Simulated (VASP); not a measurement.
C, 2 atoms in the cell. The cell holds a slab with vacuum, 2 atoms: a = 2.491 Å, b = 2.491 Å, c = 20.000 Å, α = 90.00°, β = 90.00°, γ = 60.00°. 

| Item | Value |
| --- | --- |
| Program | VASP 6.6.1 |
| Task | single point |
| Functional | PBE |
| Potentials or basis | VASP PAW PBE potentials, release 64 (C) |
| Cutoff | 520 eV |
| k mesh | 15 × 15 × 1 |
| Occupations | gaussian, width 0.05 eV |
| Spin | no spin polarisation |
| Dipole correction | yes |
| Further INCAR settings | ALGO = Normal; EDIFF = 1e-06; NBANDS = 11; NELMDL = -8 |

Potentials or basis: VASP PAW PBE potentials, release 64 (C).

Launch:

```bash
$ cat potpaw_PBE.64/C/POTCAR > POTCAR
$ mpirun -np 1 vasp_std > vasp.out
```

Hardware: 1 thread of Intel Xeon 8481C, with other jobs on the host.

Problem. How long does it take, and how much memory?

Solution. Wall time 50 s on 1 thread of Intel Xeon 8481C, on a shared host, peak memory 0.22 GiB. Counts: scf iterations 23, k points 27.
